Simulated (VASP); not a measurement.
# Ga (Pm-3m) in VASP: a series of runs

Runs on Ga. Level: PBE. Tasks: single point, relaxation of cell and atoms.

All numbers are computed with VASP 6.6.1; they aren't measurements. Logs are shortened: lines on timing, memory, paths and dates and some standing lists are left out, and cuts for length are marked.

### Step 1. The cell of the first run

The structure is cubic, space group Pm-3m (No. 221). The conventional cell has a = 2.735 Å, b = 2.735 Å, c = 2.735 Å, α = 90.00°, β = 90.00°, γ = 90.00°. Within 3.6 Å of Ga (site symmetry m-3m) lie 6 Ga at 2.74 Å.

### Step 2. Single point, PBE (volume scaled by 1.02)

INCAR reads:

```
ALGO = Normal
EDIFF = 1E-6
ENCUT = 520
GGA = PE
ISIF = 2
ISMEAR = -1
LASPH = T
LCHARG = T
LELF = T
LREAL = F
LVHAR = T
LWAVE = F
NBANDS = 12
NELM = 80
PREC = Accurate
SIGMA = 0.08
```

KPOINTS reads:

```
k-points
0
Gamma
  16 16 16
```

POSCAR reads:

```
Ga
1.0
    2.7353052329      0.0000000000      0.0000000000
    0.0000000000      2.7353052329      0.0000000000
    0.0000000000      0.0000000000      2.7353052329
Ga
1
Direct
    0.0000000000      0.0000000000      0.0000000000
```

Potentials or basis: VASP PAW PBE potentials, release 64 (Ga_d).

Command:

```
cat potpaw_PBE.64/Ga_d/POTCAR > POTCAR
mpirun -np 1 vasp_std > vasp.out
```

OUTCAR:

```text
EDIFF = 1E-6
   ENCUT = 520
   GGA = PE
   ISIF = 2
   ISMEAR = -1
   LASPH = T
   LREAL = F
   NELM = 80
   PREC = Accurate

 ion  position               nearest neighbor table
   1  0.000  0.000  0.000-

  LATTYP: Found a simple cubic cell.
 ALAT       =     2.7353052329

  Lattice vectors:

 A1 = (   2.7353052329,   0.0000000000,   0.0000000000)
 A2 = (   0.0000000000,   2.7353052329,   0.0000000000)
 A3 = (   0.0000000000,   0.0000000000,   2.7353052329)

Analysis of symmetry for initial positions (statically):
=====================================================================
 Subroutine PRICEL returns:
 Original cell was already a primitive cell.

 Routine SETGRP: Setting up the symmetry group for a
 simple cubic supercell.

 Subroutine GETGRP returns: Found 48 space group operations
 (whereof 48 operations were pure point group operations)
 out of a pool of 48 trial point group operations.

The static configuration has the point symmetry O_h .

Analysis of symmetry for dynamics (positions and initial velocities):
=====================================================================
 Subroutine PRICEL returns:
 Original cell was already a primitive cell.

 Routine SETGRP: Setting up the symmetry group for a
 simple cubic supercell.

 Subroutine GETGRP returns: Found 48 space group operations
 (whereof 48 operations were pure point group operations)
 out of a pool of 48 trial point group operations.

The dynamic configuration has the point symmetry O_h .

 Subroutine INISYM returns: Found 48 space group operations
 (whereof 48 operations are pure point group operations),
 and found     1 'primitive' translations

----------------------------------------------------------------------------------------

                                     Primitive cell

  volume of cell :      20.4653

  direct lattice vectors                    reciprocal lattice vectors
     2.735305233  0.000000000  0.000000000     0.365589912  0.000000000  0.000000000
     0.000000000  2.735305233  0.000000000     0.000000000  0.365589912  0.000000000
     0.000000000  0.000000000  2.735305233     0.000000000  0.000000000  0.365589912

  length of vectors
     2.735305233  2.735305233  2.735305233     0.365589912  0.365589912  0.365589912

  position of ions in fractional coordinates (direct lattice)
     0.000000000  0.000000000  0.000000000

  ion indices of the primitive-cell ions
   primitive index   ion index
                 1           1

----------------------------------------------------------------------------------------

 KPOINTS: k-points

Automatic generation of k-mesh.
 Grid dimensions read from file:
 generate k-points for:   16   16   16

 Generating k-lattice:

  Cartesian coordinates                     Fractional coordinates (reciprocal lattice)
     0.022849370  0.000000000  0.000000000     0.062500000  0.000000000  0.000000000
     0.000000000  0.022849370  0.000000000     0.000000000  0.062500000  0.000000000
     0.000000000  0.000000000  0.022849370     0.000000000  0.000000000  0.062500000

  Length of vectors
     0.022849370  0.022849370  0.022849370

  Shift w.r.t. Gamma in fractional coordinates (k-lattice)
     0.000000000  0.000000000  0.000000000

 Subroutine IBZKPT returns following result:
 ===========================================

 Found    165 irreducible k-points:

 Following reciprocal coordinates:
            Coordinates               Weight
  0.000000  0.000000  0.000000      1.000000
  0.062500  0.000000  0.000000      6.000000
  0.125000  0.000000  0.000000      6.000000
  0.187500  0.000000  0.000000      6.000000
  0.250000  0.000000  0.000000      6.000000
  0.312500  0.000000  0.000000      6.000000
[... 16 lines left out ...]
  0.437500  0.125000  0.000000     24.000000
  0.500000  0.125000  0.000000     12.000000
 [... further k-points ...]
   k-points           NKPTS =    165   k-points in BZ     NKDIM =    165   number of bands    NBANDS=     12
   number of dos      NEDOS =    301   number of ions     NIONS =      1
   total plane-waves  NPLWV =   8000
   dimension x,y,z NGX =    20 NGY =   20 NGZ =   20
   dimension x,y,z NGXF=    40 NGYF=   40 NGZF=   40
   ions per type =               1
   NGX,Y,Z   is equivalent  to a cutoff of  12.16, 12.16, 12.16 a.u.
   NGXF,Y,Z  is equivalent  to a cutoff of  24.31, 24.31, 24.31 a.u.
 SYSTEM =  unknown system
   PREC   = accura    normal or accurate (medium, high low for compatibility)
   ISTART =      0    job   : 0-new  1-cont  2-samecut
   ICHARG =      2    charge: 1-file 2-atom 10-const
   ISPIN  =      1    spin polarized calculation?
   LNONCOLLINEAR =      F non collinear calculations
   LSORBIT =      F    spin-orbit coupling
   LASPH  =      T    aspherical Exc in radial PAW
   ENCUT  =  520.0 eV  38.22 Ry    6.18 a.u.   5.09  5.09  5.09*2*pi/ulx,y,z
   NELM   =     80;   NELMIN=  2; NELMDL= -5     # of ELM steps
   EDIFF  = 0.1E-05   stopping-criterion for ELM
   LREAL  =      F    real-space projection
   EDIFFG = 0.1E-04   stopping-criterion for IOM
   NSW    =      0    number of steps for IOM
   IBRION =     -1    ionic relax: 0-MD 1-quasi-New 2-CG
   NFREE  =      0    steps in history (QN), initial steepest desc. (CG)
   ISIF   =      2    stress and relaxation
   ISYM   =      2    0-nonsym 1-usesym 2-fastsym
   POTIM  = 0.5000    time-step for ionic-motion
   TEBEG  =    0.0;   TEEND  =   0.0 temperature during run
   PSTRESS=    0.0 pullay stress
   NELECT =      13.0000    total number of electrons
   NUPDOWN=      -1.0000    fix difference up-down
   EMIN   =  10.00;   EMAX   =-10.00  energy-range for DOS
   EFERMI =   0.00;   METHOD = LEGACY
   ISMEAR =    -1;   SIGMA  =   0.08  broadening in eV -4-tet -1-fermi 0-gaus
   EFERMI_NEDOS =   21; number of points for ismear=-14 and -15
   IALGO  =     38    algorithm
   IMIX   =      4    mixing-type and parameters
     AMIX     =   0.40;   BMIX     =  1.00
     AMIX_MAG =   1.60;   BMIX_MAG =  1.00
  volume/ion in A,a.u.               =      20.47       138.11
  Fermi-wavevector in a.u.,A,eV,Ry     =   1.407290  2.659392 26.945850  1.980464
  Thomas-Fermi vector in A             =   2.529564
   LORBIT       =      0    0 simple, 1 ext, 2 COOP (PROOUT), +10 PAW based schemes
   GGA     = PE    functional components
[... 42 lines left out ...]

 k-point     2 :       0.0625    0.0000    0.0000
  band No.  band energies     occupation
      1     -10.4995      2.00000
      2     -10.4882      2.00000
      3     -10.0174      2.00000
      4     -10.0174      2.00000
      5     -10.0118      2.00000
      6      -5.7579      2.00000
      7      12.1497      0.00000
      8      13.4811      0.00000
      9      13.4811      0.00000
     10      16.4056      0.00000
     11      17.2531      0.00000
     12      19.2135      0.00000

 k-point     3 :       0.1250    0.0000    0.0000
  band No.  band energies     occupation
      1     -10.4955      2.00000
      2     -10.4523      2.00000
      3     -10.0321      2.00000
      4     -10.0321      2.00000
      5     -10.0106      2.00000
      6      -5.5235      2.00000
      7      10.1135      0.00000
      8      13.7208      0.00000
      9      13.7208      0.00000
     10      16.6057      0.00000
     11      17.9676      0.00000
     12      21.1007      0.00000

 k-point     4 :       0.1875    0.0000    0.0000
  band No.  band energies     occupation
      1     -10.4895      2.00000
      2     -10.3999      2.00000
      3     -10.0539      2.00000
      4     -10.0539      2.00000
      5     -10.0087      2.00000
      6      -5.1309      2.00000
      7       8.0640      0.00000
      8      14.1109      0.00000
      9      14.1109      0.00000
     10      16.9393      0.00000
     11      18.3913      0.00000
     12      23.6204      0.00000

 k-point     5 :       0.2500    0.0000    0.0000
  band No.  band energies     occupation
      1     -10.4824      2.00000
      2     -10.3398      2.00000
      3     -10.0796      2.00000
      4     -10.0796      2.00000
      5     -10.0065      2.00000
      6      -4.5795      2.00000
      7       6.1163      0.00000
      8      14.6346      0.00000
      9      14.6346      0.00000
     10      17.4060      0.00000
     11      18.8442      0.00000
     12      26.0129      0.00000

 k-point     6 :       0.3125    0.0000    0.0000
  band No.  band energies     occupation
      1     -10.4752      2.00000
      2     -10.2816      2.00000
      3     -10.1051      2.00000
      4     -10.1051      2.00000
      5     -10.0044      2.00000
      6      -3.8738      2.00000
      7       4.3082      1.94967
      8      15.2604      0.00000
      9      15.2604      0.00000
     10      18.0027      0.00000
     11      19.3775      0.00000
     12      25.0239      0.00000

 k-point     7 :       0.3750    0.0000    0.0000
  band No.  band energies     occupation
      1     -10.4692      2.00000
      2     -10.2336      2.00000
      3     -10.1266      2.00000
      4     -10.1266      2.00000
      5     -10.0025      2.00000
      6      -3.0319      2.00000
      7       2.6724      2.00000
      8      15.9248      0.00000
      9      15.9248      0.00000
     10      18.7170      0.00000
     11      19.9761      0.00000
     12      23.6140      0.00000

 k-point     8 :       0.4375    0.0000    0.0000
  band No.  band energies     occupation
      1     -10.4652      2.00000
      2     -10.2022      2.00000
      3     -10.1409      2.00000
      4     -10.1409      2.00000
      5     -10.0013      2.00000
      6      -2.1288      2.00000
      7       1.2907      2.00000
      8      16.4944      0.00000
      9      16.4944      0.00000
     10      19.4926      0.00000
     11      20.5496      0.00000
     12      22.3759      0.00000
[... 166 lines left out ...]
 k-point    20 :       0.2500    0.1250    0.0000
  band No.  band energies     occupation
      1     -10.4491      2.00000
      2     -10.3129      2.00000
      3     -10.1079      2.00000
      4     -10.0774      2.00000
      5     -10.0257      2.00000
      6      -4.2698      2.00000
      7       6.4069      0.00000
      8      11.3795      0.00000
      9      14.9565      0.00000
     10      18.3293      0.00000
     11      21.1532      0.00000
     12      23.1682      0.00000

 k-point    21 :       0.3125    0.1250    0.0000
  band No.  band energies     occupation
      1     -10.4413      2.00000
      2     -10.2528      2.00000
      3     -10.1364      2.00000
      4     -10.1026      2.00000
      5     -10.0233      2.00000
      6      -3.5666      2.00000
      7       4.6073      0.95926
      8      12.0147      0.00000
      9      15.5836      0.00000
     10      18.8177      0.00000
     11      20.2122      0.00000
     12      23.1610      0.00000

 k-point    22 :       0.3750    0.1250    0.0000
  band No.  band energies     occupation
      1     -10.4349      2.00000
      2     -10.2028      2.00000
      3     -10.1602      2.00000
      4     -10.1239      2.00000
      5     -10.0213      2.00000
      6      -2.7286      2.00000
      7       2.9775      2.00000
      8      12.7328      0.00000
      9      16.2505      0.00000
     10      18.5399      0.00000
     11      19.9356      0.00000
     12      23.2583      0.00000

 k-point    23 :       0.4375    0.1250    0.0000
  band No.  band energies     occupation
      1     -10.4307      2.00000
      2     -10.1761      2.00000
      3     -10.1699      2.00000
      4     -10.1381      2.00000
      5     -10.0199      2.00000
      6      -1.8317      2.00000
      7       1.6029      2.00000
      8      13.4164      0.00000
      9      16.8235      0.00000
     10      17.5843      0.00000
     11      20.6780      0.00000
     12      22.6067      0.00000

 k-point    24 :       0.5000    0.1250    0.0000
  band No.  band energies     occupation
      1     -10.4292      2.00000
      2     -10.1817      2.00000
      3     -10.1585      2.00000
      4     -10.1430      2.00000
      5     -10.0195      2.00000
      6      -1.2942      2.00000
      7       0.9058      2.00000
      8      13.7462      0.00000
      9      17.0671      0.00000
     10      17.1385      0.00000
     11      21.6132      0.00000
     12      21.6243      0.00000

 [... further k-points ...]
[... 5 lines left out ...]
  --------------------------------------------------------------------------------------
  -------------------------------------------------------------------------------------
  Total       -0.1035713     -0.1035713     -0.1035713      0.0000000     -0.0000000      0.0000000
  in kB       -8.1083503     -8.1083503     -8.1083503      0.0000000     -0.0000000      0.0000000
  external PRESSURE =      -8.1083503 kB  Pullay stress =       0.0000000 kB

 VOLUME and BASIS-vectors are now :
 -----------------------------------------------------------------------------
  energy-cutoff  :      520.00
  volume of cell :       20.47
      direct lattice vectors                 reciprocal lattice vectors
     2.735305233  0.000000000  0.000000000     0.365589912  0.000000000  0.000000000
     0.000000000  2.735305233  0.000000000     0.000000000  0.365589912  0.000000000
     0.000000000  0.000000000  2.735305233     0.000000000  0.000000000  0.365589912

 POSITION                                       TOTAL-FORCE (eV/Angst)
 -----------------------------------------------------------------------------------
      0.00000      0.00000      0.00000         0.000000      0.000000      0.000000
 -----------------------------------------------------------------------------------
    total drift:                               -0.000000      0.000000      0.000000

  FREE ENERGIE OF THE ION-ELECTRON SYSTEM (eV)
  ---------------------------------------------------
  free  energy   TOTEN  =        -2.8281330062 eV

  energy  without entropy=       -2.8179808296  energy(sigma->0) =       -2.82305692
```

It took 9.2 s on 1 thread of Intel Xeon 6975P-C (Granite Rapids), shared host; peak memory 0.15 GiB.

Results:

| Quantity | Value |
| --- | --- |
| Free energy | -2.8281 eV |
| Pressure | -0.8 GPa |

Levels at points of the mesh, in eV from the Fermi level:
```csv
k point,band 3,band 4,band 5,band 6,band 7,band 8,band 9,band 10
"(0.00, 0.00, 0.00)",-14.61,-14.61,-14.61,-10.44,8.80,8.80,8.80,11.74
"(0.50, 0.00, 0.00)",-14.75,-14.75,-14.60,-6.18,-4.01,12.14,12.14,15.37
"(0.50, 0.50, 0.00)",-14.73,-14.73,-14.48,-1.75,-0.65,-0.65,4.21,15.53
"(0.50, 0.50, 0.50)",-14.93,-14.48,-14.48,2.57,2.57,2.57,3.50,8.12
```

Caveat: the cell differs from its parent crystal (volume scaled by 1.02).

### Step 3. Single point, PBE (volume scaled by 1.04)

INCAR reads:

```
SYSTEM = Ga
ALGO     = Normal         ! electronic algorithm
EDIFF    = 1E-6           ! SCF threshold, eV
ENCUT    = 520            ! plane-wave cutoff, eV
GGA      = PE             ! functional
ISIF     = 2              ! what is computed and relaxed
ISMEAR   = -1             ! smearing method
LASPH    = .TRUE.         ! aspherical terms in the spheres
LCHARG   = .FALSE.        ! write CHGCAR
LREAL    = .FALSE.        ! projectors in reciprocal space
LWAVE    = .FALSE.        ! write WAVECAR
NBANDS   = 12             ! bands
NELM     = 60             ! most SCF steps
PREC     = Accurate       ! precision mode
SIGMA    = 0.08           ! smearing width, eV
```

KPOINTS reads:

```
k-points
0
G
  16 16 16
  0 0 0
```

POSCAR reads:

```
Ga
1.0
    2.7530674529      0.0000000000      0.0000000000
    0.0000000000      2.7530674529      0.0000000000
    0.0000000000      0.0000000000      2.7530674529
Ga
1
Direct
    0.0000000000      0.0000000000      0.0000000000
```

Potentials or basis: VASP PAW PBE potentials, release 64 (Ga_d).

Command:

```
cat potpaw_PBE.64/Ga_d/POTCAR > POTCAR
mpirun -np 1 vasp_std > vasp.out
```

It took 9.3 s on 1 thread of Intel Xeon 6975P-C (Granite Rapids), shared host; peak memory 0.15 GiB.

Results (log left out):

```yaml
Free_energy: -2.8253 eV
Pressure: -1.6 GPa
```

Levels at points of the mesh, in eV from the Fermi level:
```csv
k point,band 2,band 3,band 4,band 5,band 6,band 7,band 8,band 9,band 10,band 11
"(0.00, 0.00, 0.00)",-15.08,-14.61,-14.61,-14.61,-10.31,8.67,8.67,8.67,11.62,11.62
"(0.50, 0.00, 0.00)",-14.78,-14.74,-14.74,-14.60,-6.16,-3.93,11.92,11.92,15.18,16.05
"(0.50, 0.50, 0.00)",-14.91,-14.72,-14.72,-14.49,-1.83,-0.62,-0.62,4.21,15.22,20.02
"(0.50, 0.50, 0.50)",-14.92,-14.92,-14.48,-14.48,2.53,2.53,2.53,3.28,8.06,8.06
```

Caveat: the cell differs from its parent crystal (volume scaled by 1.04).

### Step 4. Relaxation of cell and atoms, PBE

This run uses another cell than the first one, of 16.92 Å³/atom, 0.827 times its volume.

INCAR reads:

```
ALGO     = Normal         # electronic algorithm
EDIFF    = 1E-6           # SCF threshold, eV
EDIFFG   = -0.005         # ionic threshold
ENCUT    = 600            # plane-wave cutoff, eV
GGA      = PE             # functional
IBRION   = 2              # ionic algorithm
ISIF     = 3              # what is computed and relaxed
ISMEAR   = -1             # smearing method
LASPH    = True           # aspherical terms in the spheres
LCHARG   = False          # write CHGCAR
LREAL    = False          # projectors in reciprocal space
LWAVE    = False          # write WAVECAR
NELM     = 80             # most SCF steps
NSW      = 100            # ionic steps
PREC     = Accurate       # precision mode
SIGMA    = 0.08           # smearing width, eV
```

KPOINTS reads:

```
k-points
0
Gamma
  16 16 16
```

POSCAR reads:

```
Ga
1.0
    2.5674517560      0.0000000000      0.0000000000
    0.0000000000      2.5674517560      0.0000000000
    0.0000000000      0.0000000000      2.5674517560
Ga
1
Direct
    0.0000000000      0.0000000000      0.0000000000
```

Command:

```
cat potpaw_PBE.64/Ga_d/POTCAR > POTCAR
mpirun -np 1 vasp_std > vasp.out
```

Run time: 38 s. Hardware: 1 thread of Intel Xeon 6975P-C (Granite Rapids), shared host; peak memory 0.17 GiB.

Results (log left out):

```yaml
Free_energy: -2.8282 eV
Relaxed_volume: 20.11 Å³/atom
Relaxed_cell: a = 2.720 Å, b = 2.720 Å, c = 2.720 Å, α = 90.00°, β = 90.00°, γ = 90.00°
Space_group_after_relaxing_to_0.05_Å: Pm-3m (No. 221)
Energy_gained_by_relaxing: 105.7 meV/atom
Ionic_steps: 7
Pressure_after_relaxing: 0.0 GPa
```

The path:
```tsv
step	energy change (eV)	largest force (eV/Å)	pressure (GPa)	volume (Å³)
1	0.0000	0.0000	12.50	16.92
2	-0.1053	0.0000	-0.60	20.37
3	-0.1057	0.0000	0.24	20.09
4	-0.1057	0.0000	-0.21	20.17
5	-0.1057	0.0000	0.12	20.09
6	-0.1057	0.0000	-0.05	20.12
7	-0.1057	0.0000	0.00	20.11
```

Final structure:
```yaml
crystal:
  lattice:
    - [2.71952, 0.00000, 0.00000]
    - [0.00000, 2.71952, 0.00000]
    - [0.00000, 0.00000, 2.71952]
  atoms:
    - { symbol: Ga, position: [0.00000, 0.00000, 0.00000] }
```

Levels at points of the mesh, in eV from the Fermi level:
```tsv
k point	band 4	band 5	band 6	band 7	band 8	band 9
(0.00, 0.00, 0.00)	-14.61	-14.61	-10.55	8.92	8.92	8.92
(0.50, 0.00, 0.00)	-14.75	-14.60	-6.21	-4.09	12.33	12.33
(0.50, 0.50, 0.00)	-14.73	-14.48	-1.68	-0.67	-0.67	4.21
(0.50, 0.50, 0.50)	-14.47	-14.47	2.61	2.61	2.61	3.71
```

Caveat: the volume moved by over 15 % at a fixed basis, so the end points are rough.

### Step 5. Overview

| task | cell | cutoff (eV) | gap on the mesh (eV) | pressure (GPa) |
| --- | --- | --- | --- | --- |
| single point | a = 2.735 Å, 1 atom | 520 | none | -0.8 |
| single point | a = 2.753 Å, 1 atom | 520 | none | -1.6 |
| relaxation of cell and atoms | relaxed from a = 2.567 Å, 1 atom | 600 | none | 0.0 |

Alike in all rows: level PBE; potentials or basis VASP PAW PBE potentials, release 64 (Ga_d); no spin polarisation; k mesh 16 × 16 × 16; smearing fermi-dirac 0.08 eV.

Caveats: the volume moved by over 15 % at a fixed basis, so the end points are rough (some runs).

Absolute energies hang on the potentials; compare differences alone.
